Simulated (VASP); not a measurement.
# GaP in VASP: a series of runs, part 2 of 2

VASP 6.6.1.

### Step 4. Single point, PBE+D3(BJ)

Input file INCAR:

```
ALGO = Normal
DIPOL = 0.5 0.5 0.392
EDIFF = 1E-6
ENCUT = 400
GGA = PE
GGA_COMPAT = False
IDIPOL = 3
ISIF = 2
ISMEAR = 0
IVDW = 12
LASPH = True
LCHARG = True
LDIPOL = True
LELF = True
LREAL = False
LVACPOTAV = True
LVHAR = True
LWAVE = False
NBANDS = 26
NELM = 120
NELMDL = -8
PREC = Accurate
SIGMA = 0.05
```

Input file KPOINTS:

```
k-points
0
Gamma
  9 9 1
```

Input file POSCAR:

```
GaP
1.0
    3.8812078748      0.0000000000      0.0000000000
   -1.9406039374      3.3612246170      0.0000000000
    0.0000000000      0.0000000000     18.2936109799
Ga P
2 2
Direct
    0.3333333333      0.6666666667      0.2676784532
    0.6666666667      0.3333333333      0.5386367399
    0.6666666667      0.3333333333      0.2459875202
    0.3333333333      0.6666666667      0.5169458069
```

Potentials or basis: VASP PAW PBE potentials, release 64 (Ga_d, P).

The run is started by

```sh
$ cat potpaw_PBE.64/Ga_d/POTCAR potpaw_PBE.64/P/POTCAR > POTCAR
$ mpirun -np 1 vasp_std > vasp.out
```

OUTCAR:

```text
EDIFF = 1E-6
   ENCUT = 400
   GGA = PE
   ISIF = 2
   ISMEAR = 0
   IVDW = 12
   LASPH = True
   LREAL = False
   NELM = 120
   NELMDL = -8
   PREC = Accurate
 IVDW          = 12

 ion  position               nearest neighbor table
   1  0.333  0.667  0.268-   3 2.28   3 2.28   3 2.28
   2  0.667  0.333  0.539-   4 2.28   4 2.28   4 2.28
   3  0.667  0.333  0.246-   1 2.28   1 2.28   1 2.28
   4  0.333  0.667  0.517-   2 2.28   2 2.28   2 2.28

  LATTYP: Found a hexagonal cell.
 ALAT       =     3.8812078748
 C/A-ratio  =     4.7133808778

  Lattice vectors:

 A1 = (   3.8812078748,   0.0000000000,   0.0000000000)
 A2 = (  -1.9406039374,   3.3612246170,   0.0000000000)
 A3 = (   0.0000000000,   0.0000000000,  18.2936109799)

Analysis of symmetry for initial positions (statically):
=====================================================================
 Subroutine PRICEL returns:
 Original cell was already a primitive cell.

 Routine SETGRP: Setting up the symmetry group for a
 hexagonal supercell.

 Subroutine GETGRP returns: Found  6 space group operations
 (whereof  6 operations were pure point group operations)
[... 160 lines left out ...]
 val. band max:       -1.6655909651   @ k =   0.3333   0.3333   0.0000
 cond. band min:      -0.7452277278   @ k =   0.0000   0.0000   0.0000
 fundamental gap:      0.9203632373
 Fermi energy:        -1.4445900896

 k-point     1 :       0.0000    0.0000    0.0000
  band No.  band energies     occupation
      1     -17.0461      2.00000
      2     -16.9123      2.00000
      3     -16.9123      2.00000
      4     -16.8518      2.00000
      5     -16.8518      2.00000
      6     -16.1765      2.00000
[... 337 lines left out ...]
     25       5.3472      0.00000
     26       5.3590      0.00000

------------------------ aborting loop because EDIFF is reached ----------------------------------------

 Edisp (eV)   -0.61911

 E8    (eV) :    -0.2675

  FORCE on cell =-STRESS in cart. coord.  units (eV):
  Direction    XX          YY          ZZ          XY          YZ          ZX
  --------------------------------------------------------------------------------------
  -------------------------------------------------------------------------------------
  Total      -0.22930    -0.22930    -0.57439     0.00000     0.00000    -0.00000
  in kB      -1.53941    -1.53941    -3.85614     0.00000     0.00000    -0.00000
  external pressure =       -2.31 kB  Pullay stress =        0.00 kB

 VOLUME and BASIS-vectors are now :
 -----------------------------------------------------------------------------
  energy-cutoff  :      400.00
  volume of cell :      238.65
      direct lattice vectors                 reciprocal lattice vectors
     3.881207875  0.000000000  0.000000000     0.257651750  0.148755307  0.000000000
    -1.940603937  3.361224617  0.000000000     0.000000000  0.297510614  0.000000000
     0.000000000  0.000000000 18.293610980     0.000000000  0.000000000  0.054663893

 POSITION                                       TOTAL-FORCE (eV/Angst)
 -----------------------------------------------------------------------------------
     -0.00000      2.24082      4.89681        -0.000000     -0.000000      0.069485
      1.94060      1.12041      9.85361         0.000000      0.000000     -0.041241
      1.94060      1.12041      4.50000        -0.000000     -0.000000      0.024775
     -0.00000      2.24082      9.45681         0.000000      0.000000     -0.053019
 -----------------------------------------------------------------------------------
    total drift:                               -0.000001     -0.000002     -0.001105

  FREE ENERGIE OF THE ION-ELECTRON SYSTEM (eV)
  ---------------------------------------------------
  free  energy   TOTEN  =       -17.1556121537 eV

  energy  without entropy=      -17.1556121537  energy(sigma->0) =      -17.15561215

 vacuum level on the upper side and lower side of the slab         2.416         4.089
```

OSZICAR:

```text
N       E                     dE             d eps       ncg     rms          rms(c)
DAV:   1     0.203185275746E+03    0.20319E+03   -0.14543E+04   672   0.115E+03
DAV:   2     0.623375157010E+01   -0.19695E+03   -0.18931E+03   750   0.273E+02
DAV:   3    -0.164508427571E+02   -0.22685E+02   -0.22527E+02   778   0.100E+02
[... 17 lines left out ...]
DAV:  21    -0.165364852039E+02   -0.28067E-04   -0.18007E-06   602   0.736E-03    0.137E-03
DAV:  22    -0.165364982213E+02   -0.13017E-04   -0.60597E-07   558   0.284E-03    0.758E-04
DAV:  23    -0.165365029301E+02   -0.47087E-05   -0.15033E-07   536   0.169E-03    0.331E-04
DAV:  24    -0.165365047248E+02   -0.17947E-05   -0.11296E-07   494   0.121E-03    0.348E-04
DAV:  25    -0.165365049696E+02   -0.24481E-06   -0.18519E-08   582   0.746E-04
   1 F= -.17155612E+02 E0= -.17155612E+02  d E =-.228203E-11
```

It took 1.7 min on 1 thread of Intel Xeon 8259CL, shared host; peak memory 0.31 GiB.

What came out:

```yaml
Free_energy: -17.1556 eV
Largest_force: 0.069 eV/Å
Band_gap_on_the_k_mesh: 0.92 eV (least direct gap 1.33 eV)
Dispersion_energy_per_atom: -0.155 eV
```

Forces on the atoms (eV/Å):
```
Ga   0.000  0.000  0.069
Ga   0.000  0.000 -0.041
P    0.000  0.000  0.025
P    0.000  0.000 -0.053
```

Levels at points of the mesh, in eV from the valence-band top:
```
           k point  band 15  band 16  band 17  band 18  band 19  band 20  band 21  band 22
(0.00, 0.00, 0.00)    -1.28    -1.28    -0.41    -0.41     0.92     1.78     2.92     4.04
```

### Step 5. The runs side by side

```tsv
cell	gap on the mesh (eV)	largest force (eV/Å)
as given, atomic positions A	0.89	0.22
as given, atomic positions B	0.85	0.13
as given, atomic positions C	0.92	0.07
```

Alike in all rows: task single point; level PBE+D3(BJ); potentials or basis VASP PAW PBE potentials, release 64 (Ga_d, P); no spin polarisation; k mesh 9 × 9 × 1; cutoff (eV) 400; smearing gaussian 0.05 eV.

Total energies depend on the potentials used, so only differences within one code and one set of settings carry meaning.
